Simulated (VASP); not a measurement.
# Sn2O3 (Pn-3m) in VASP: further runs, part 3 of 3

VASP 6.6.1.

### 5 Single point, PBE

This run uses another cell than the first one, of 13.63 Å³/atom.

The input, INCAR:

```
PREC = Accurate
ENCUT = 520
EDIFF = 1E-6
ISMEAR = -1
SIGMA = 0.06122561905347299
LREAL = F
LASPH = T
NELM = 100
ALGO = Normal
ISIF = 2
LWAVE = F
LCHARG = F
GGA = PE
NBANDS = 57
```

The input, KPOINTS:

```
Automatic mesh
0
Gamma
  11 11 11
```

The input, POSCAR:

```
Sn2O3
1.0
    5.1463071607      0.0000000000      0.0000000000
    0.0000000000      5.1463071607      0.0000000000
    0.0000000000      0.0000000000      5.1463071607
Sn O
4 6
Direct
    0.2500000000      0.2500000000      0.2500000000
    0.7500000000      0.7500000000      0.2500000000
    0.7500000000      0.2500000000      0.7500000000
    0.2500000000      0.7500000000      0.7500000000
    0.5000000000      0.0000000000      0.0000000000
    0.0000000000      0.5000000000      0.0000000000
    0.0000000000      0.0000000000      0.5000000000
    0.5000000000      0.5000000000      0.0000000000
    0.5000000000      0.0000000000      0.5000000000
    0.0000000000      0.5000000000      0.5000000000
```

Potentials or basis: VASP PAW PBE potentials, release 64 (Sn_d, O).

Started as:

```sh
> cat potpaw_PBE.64/Sn_d/POTCAR potpaw_PBE.64/O/POTCAR > POTCAR
> mpirun -np 1 vasp_std > vasp.out
```

OUTCAR:

```text
PREC = Accurate
   ENCUT = 520
   EDIFF = 1E-6
   ISMEAR = -1
   LREAL = F
   LASPH = T
   NELM = 100
   ISIF = 2
   GGA = PE

 ion  position               nearest neighbor table
   1  0.250  0.250  0.250-   5 2.23   6 2.23   7 2.23   8 2.23   9 2.23  10 2.23   2 3.64   3 3.64
                             4 3.64   3 3.64   4 3.64   2 3.64   4 3.64   4 3.64   2 3.64   3 3.64
   2  0.750  0.750  0.250-   5 2.23   6 2.23   7 2.23   8 2.23   9 2.23  10 2.23   1 3.64   3 3.64
                             4 3.64   3 3.64   4 3.64   1 3.64   3 3.64   3 3.64   1 3.64   4 3.64
   3  0.750  0.250  0.750-   5 2.23   6 2.23   7 2.23   8 2.23   9 2.23  10 2.23   1 3.64   2 3.64
                             4 3.64   1 3.64   2 3.64   2 3.64   4 3.64   2 3.64   1 3.64   4 3.64
   4  0.250  0.750  0.750-   5 2.23   6 2.23   7 2.23   8 2.23   9 2.23  10 2.23   1 3.64   2 3.64
                             3 3.64   1 3.64   2 3.64   1 3.64   3 3.64   1 3.64   2 3.64   3 3.64
   5  0.500  0.000  0.000-   1 2.23   2 2.23   3 2.23   4 2.23
   6  0.000  0.500  0.000-   1 2.23   2 2.23   3 2.23   4 2.23
   7  0.000  0.000  0.500-   1 2.23   2 2.23   3 2.23   4 2.23
   8  0.500  0.500  0.000-   1 2.23   2 2.23   3 2.23   4 2.23
   9  0.500  0.000  0.500-   1 2.23   2 2.23   3 2.23   4 2.23
[... 1651 lines left out ...]

------------------------ aborting loop because EDIFF is reached ----------------------------------------

  FORCE on cell =-STRESS in cart. coord.  units (eV):
  Direction    XX          YY          ZZ          XY          YZ          ZX
  --------------------------------------------------------------------------------------
  -------------------------------------------------------------------------------------
  Total        6.8367286      6.8367286      6.8367286      0.0000000     -0.0000000     -0.0000000
  in kB       80.3658997     80.3658997     80.3658997      0.0000000     -0.0000000     -0.0000000
  external PRESSURE =      80.3658997 kB  Pullay stress =       0.0000000 kB

 VOLUME and BASIS-vectors are now :
 -----------------------------------------------------------------------------
  energy-cutoff  :      520.00
  volume of cell :      136.30
      direct lattice vectors                 reciprocal lattice vectors
     5.146307161  0.000000000  0.000000000     0.194314091  0.000000000  0.000000000
     0.000000000  5.146307161  0.000000000     0.000000000  0.194314091  0.000000000
     0.000000000  0.000000000  5.146307161     0.000000000  0.000000000  0.194314091

 POSITION                                       TOTAL-FORCE (eV/Angst)
 -----------------------------------------------------------------------------------
      1.28658      1.28658      1.28658         0.000000      0.000000      0.000000
      3.85973      3.85973      1.28658        -0.000000      0.000000      0.000000
      3.85973      1.28658      3.85973         0.000000      0.000000      0.000000
      1.28658      3.85973      3.85973        -0.000000     -0.000000     -0.000000
      2.57315      0.00000      0.00000         0.000000     -0.000000     -0.000000
      0.00000      2.57315      0.00000         0.000000     -0.000000     -0.000000
      0.00000      0.00000      2.57315        -0.000000     -0.000000     -0.000000
      2.57315      2.57315      0.00000         0.000000      0.000000     -0.000000
      2.57315      0.00000      2.57315        -0.000000      0.000000      0.000000
      0.00000      2.57315      2.57315        -0.000000     -0.000000     -0.000000
 -----------------------------------------------------------------------------------
    total drift:                               -0.000000      0.000000     -0.000000

  FREE ENERGIE OF THE ION-ELECTRON SYSTEM (eV)
  ---------------------------------------------------
  free  energy   TOTEN  =       -54.6851542428 eV

  energy  without entropy=      -54.6516889433  energy(sigma->0) =      -54.66842159
```

Run time: 9.5 min. Hardware: 1 thread of Intel Xeon 8481C, shared host; peak memory 0.45 GiB.

Results:

* Free energy: -54.6852 eV
* Pressure: 8.0 GPa
* Band gap on the k mesh: zero (bands 46 and 47 overlap by 0.28 eV)

Levels at points of the mesh, in eV from the Fermi level:
| k point | band 42 | band 43 | band 44 | band 45 | band 46 | band 47 | band 48 | band 49 | band 50 | band 51 |
| --- | --- | --- | --- | --- | --- | --- | --- | --- | --- | --- |
| (0.00, 0.00, 0.00) | -3.11 | -2.59 | -2.59 | -2.59 | -2.48 | 0.42 | 0.42 | 0.42 | 4.37 | 4.37 |

Caveat: the cell stands under pressure; semilocal functionals underestimate gaps, and a narrow one can read as zero; spin-orbit coupling is left out, which moves the levels of the heavy elements.

### 6 Single point, PBE

This run uses another cell than the first one, of 13.92 Å³/atom.

Changes to INCAR since step 5:

```diff
@@ -7,3 +7,3 @@
 LASPH = T
-NELM = 100
+NELM = 80
 ALGO = Normal
```

KPOINTS is that of step 5.

Changes to POSCAR since step 5:

```diff
@@ -2,5 +2,5 @@
 1.0
-    5.1463071607      0.0000000000      0.0000000000
-    0.0000000000      5.1463071607      0.0000000000
-    0.0000000000      0.0000000000      5.1463071607
+    5.1825499545      0.0000000000      0.0000000000
+    0.0000000000      5.1825499545      0.0000000000
+    0.0000000000      0.0000000000      5.1825499545
 Sn O
```

Potentials or basis: VASP PAW PBE potentials, release 64 (Sn_d, O).

Started as:

```sh
> cat potpaw_PBE.64/Sn_d/POTCAR potpaw_PBE.64/O/POTCAR > POTCAR
> mpirun -np 1 vasp_std > vasp.out
```

OUTCAR:

```text
PREC = Accurate
   ENCUT = 520
   EDIFF = 1E-6
   ISMEAR = -1
   LREAL = F
   LASPH = T
   NELM = 80
   ISIF = 2
   GGA = PE

 ion  position               nearest neighbor table
   1  0.250  0.250  0.250-   5 2.24   6 2.24   7 2.24   8 2.24   9 2.24  10 2.24   2 3.66   3 3.66
                             4 3.66   3 3.66   4 3.66   2 3.66   4 3.66   4 3.66   2 3.66   3 3.66
   2  0.750  0.750  0.250-   5 2.24   6 2.24   7 2.24   8 2.24   9 2.24  10 2.24   1 3.66   3 3.66
                             4 3.66   3 3.66   4 3.66   1 3.66   3 3.66   3 3.66   1 3.66   4 3.66
   3  0.750  0.250  0.750-   5 2.24   6 2.24   7 2.24   8 2.24   9 2.24  10 2.24   1 3.66   2 3.66
[... 1670 lines left out ...]
 VOLUME and BASIS-vectors are now :
 -----------------------------------------------------------------------------
  energy-cutoff  :      520.00
  volume of cell :      139.20
      direct lattice vectors                 reciprocal lattice vectors
     5.182549954  0.000000000  0.000000000     0.192955207  0.000000000  0.000000000
     0.000000000  5.182549954  0.000000000     0.000000000  0.192955207  0.000000000
     0.000000000  0.000000000  5.182549954     0.000000000  0.000000000  0.192955207

 POSITION                                       TOTAL-FORCE (eV/Angst)
 -----------------------------------------------------------------------------------
      1.29564      1.29564      1.29564         0.000000     -0.000000     -0.000000
      3.88691      3.88691      1.29564        -0.000000     -0.000000      0.000000
      3.88691      1.29564      3.88691         0.000000     -0.000000     -0.000000
      1.29564      3.88691      3.88691        -0.000000      0.000000     -0.000000
      2.59127      0.00000      0.00000        -0.000000      0.000000      0.000000
      0.00000      2.59127      0.00000        -0.000000      0.000000      0.000000
      0.00000      0.00000      2.59127        -0.000000      0.000000      0.000000
      2.59127      2.59127      0.00000        -0.000000      0.000000      0.000000
      2.59127      0.00000      2.59127        -0.000000      0.000000      0.000000
      0.00000      2.59127      2.59127        -0.000000      0.000000      0.000000
 -----------------------------------------------------------------------------------
    total drift:                               -0.000000      0.000000     -0.000000

  FREE ENERGIE OF THE ION-ELECTRON SYSTEM (eV)
  ---------------------------------------------------
  free  energy   TOTEN  =       -54.8076355428 eV

  energy  without entropy=      -54.7719059778  energy(sigma->0) =      -54.78977076
```

OSZICAR:

```text
N       E                     dE             d eps       ncg     rms          rms(c)
DAV:   1     0.133738682411E+04    0.13374E+04   -0.43240E+04  7274   0.257E+03
DAV:   2     0.222460446009E+03   -0.11149E+04   -0.10644E+04  6528   0.762E+02
DAV:   3    -0.413591251582E+02   -0.26382E+03   -0.25354E+03  7184   0.267E+02
DAV:   4    -0.644614527650E+02   -0.23102E+02   -0.22655E+02  7518   0.846E+01
DAV:   5    -0.652590887441E+02   -0.79764E+00   -0.79527E+00  7504   0.161E+01    0.191E+01
DAV:   6    -0.546703309836E+02    0.10589E+02   -0.40544E+01  9916   0.627E+01    0.720E+00
DAV:   7    -0.548741385900E+02   -0.20381E+00   -0.51380E+00  7129   0.102E+01    0.387E+00
DAV:   8    -0.548331507783E+02    0.40988E-01   -0.77052E-01  9076   0.491E+00    0.117E+00
DAV:   9    -0.548050475312E+02    0.28103E-01   -0.13665E-01  9407   0.325E+00    0.206E-01
DAV:  10    -0.548080822990E+02   -0.30348E-02   -0.19542E-02  8122   0.111E+00    0.206E-01
DAV:  11    -0.548075644529E+02    0.51785E-03   -0.41875E-03  9664   0.493E-01    0.426E-02
DAV:  12    -0.548076544432E+02   -0.89990E-04   -0.50002E-04  7390   0.115E-01    0.473E-02
DAV:  13    -0.548076363425E+02    0.18101E-04   -0.96857E-05  9664   0.770E-02    0.853E-03
DAV:  14    -0.548076358606E+02    0.48188E-06   -0.12428E-05  7070   0.201E-02    0.194E-03
DAV:  15    -0.548076355428E+02    0.31776E-06   -0.70895E-07  4736   0.724E-03
   1 F= -.54807636E+02 E0= -.54789771E+02  d E =-.357296E-01
```

It took 9.3 min on 1 thread of Intel Xeon 8481C, shared host; peak memory 0.44 GiB.

Results:

| Quantity | Value |
| --- | --- |
| Free energy | -54.8076 eV |
| Pressure | 5.1 GPa |
| Band gap on the k mesh | zero (bands 46 and 47 overlap by 0.28 eV) |

Caveat: the cell stands under pressure; semilocal functionals underestimate gaps, and a narrow one can read as zero; spin-orbit coupling is left out, which moves the levels of the heavy elements.

### 7 Overview

```csv
cell,k mesh,gap on the mesh (eV),pressure (GPa)
"a = 5.288 Å, 10 atoms",7 × 7 × 7,none,-1.8
"a = 5.323 Å, 10 atoms",7 × 7 × 7,none,-3.7
"a = 5.218 Å, 10 atoms",11 × 11 × 11,none,2.5
"a = 5.146 Å, 10 atoms",11 × 11 × 11,none,8.0
"a = 5.183 Å, 10 atoms",11 × 11 × 11,none,5.1
```

Alike in all rows: task single point; level PBE; potentials or basis VASP PAW PBE potentials, release 64 (Sn_d, O); no spin polarisation; cutoff (eV) 520; smearing fermi-dirac 0.0612256 eV.

Caveats: semilocal functionals underestimate gaps, and a narrow one can read as zero; spin-orbit coupling is left out, which moves the levels of the heavy elements; the cell stands under pressure (at least some runs); the cell stands under tension (at least some runs).

Total energies depend on the potentials used, so only differences within one code and one set of settings carry meaning.
